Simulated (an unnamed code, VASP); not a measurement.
## Ba2C in VASP and in the unnamed code

INCAR

```
SYSTEM = Ba2C
  PREC = Accurate
  ENCUT = 600
  EDIFF = 1E-6
  ISMEAR = 0
  SIGMA = 0.1
  LREAL = .FALSE.
  LASPH = .TRUE.
  NELM = 80
  ALGO = Normal
  ISIF = 3
  LWAVE = .FALSE.
  LCHARG = .FALSE.
  GGA = PE
  IBRION = 2
  NSW = 90
  EDIFFG = -0.04
```

File KPOINTS:

```
Automatic mesh
0
G
  3 3 4
  0 0 0
```

POSCAR

```
Ba2C
1.0
    5.7951470200      0.0000000000      0.0000000000
   -2.8975735100      5.0187445400      0.0000000000
    0.0000000000      0.0000000000      5.7389557400
Ba C
4 2
Direct
    0.8281341900      0.1718658100      0.2020438300
    0.8281341900      0.6562683800      0.2020438300
    0.3437316200      0.1718658100      0.2020438300
    0.3333333300      0.6666666700      0.9930079200
    0.6666666700      0.3333333300      0.3822070000
    0.0000000000      0.0000000000      0.8555184000
```

Input for the unnamed code:

```yaml
crystal:
  lattice:
    - [5.79514702, 0.0, 0.0]
    - [-2.89757351, 5.01874454, 0.0]
    - [0.0, 0.0, 5.73895574]
  atoms:
    - { symbol: Ba, position: [0.82813419, 0.17186581, 0.20204383] }
    - { symbol: Ba, position: [0.82813419, 0.65626838, 0.20204383] }
    - { symbol: Ba, position: [0.34373162, 0.17186581, 0.20204383] }
    - { symbol: Ba, position: [0.33333333, 0.66666667, 0.99300792] }
    - { symbol: C, position: [0.66666667, 0.33333333, 0.382207] }
    - { symbol: C, position: [0.0, 0.0, 0.8555184] }
basis:
  ecutwfc: 420
kpoints:
  mp_grid: { grid: [3, 3, 4] }
hamiltonian:
  xc: pbe
scf:
  occupations: { method: gaussian, width: 0.1 }
  lower_state_search: "off"
output:
  forces: true
  stress: true
  eigenvalues: true
relax:
  adjacent_minimum: "off"
  f_tol: 0.04
  max_steps: 70
  cell: { stress_tol: 0.4 }
```

Alike in both runs: task relaxation of cell and atoms; functional PBE; k mesh 3 × 3 × 4; occupations gaussian, width 0.1 eV; no spin polarisation.

|  | VASP | unnamed code |
| --- | --- | --- |
| version | VASP 6.6.1 | unnamed code |
| potentials or method | VASP PAW PBE potentials, release 64 (Ba_sv, C), cutoff 600 eV | scalar-relativistic, plane waves, PAW |
| valence electrons in the cell | 48 | 48 |

|  | VASP | unnamed code | unnamed code less VASP |
| --- | --- | --- | --- |
| gap on the k mesh at the Fermi level, each at its own relaxed structure (eV) | none | none | - |
| relaxed volume (Å³/atom) | 33.13 | 32.67 | -0.459 |
| relaxed cell length with the largest relative difference (Å) | 4.002 | 3.957 | -0.0450 |

A gap of «none» marks a metal or a gap that the smearing closes.

The k mesh is coarse, so the values compare programs but aren't converged. Neither program's run includes spin-orbit coupling. Noted on VASP's run: the volume moved by over 15 %.

Run times:

- unnamed code: 82 s of wall time on 1 thread of an AMD EPYC 7B13 (Zen 3), started by `dft run input.yaml --threads 1 --pin off --max-ram 2560MiB --backend cpu --events-out ev --progress --plain --runs-dir out`.

Each time is that of a single run on a host shared with other jobs, which can slow it. The unnamed code's time covers its whole relaxation, of 18 steps. The unnamed code was a development build. These times show the scale of the cost.
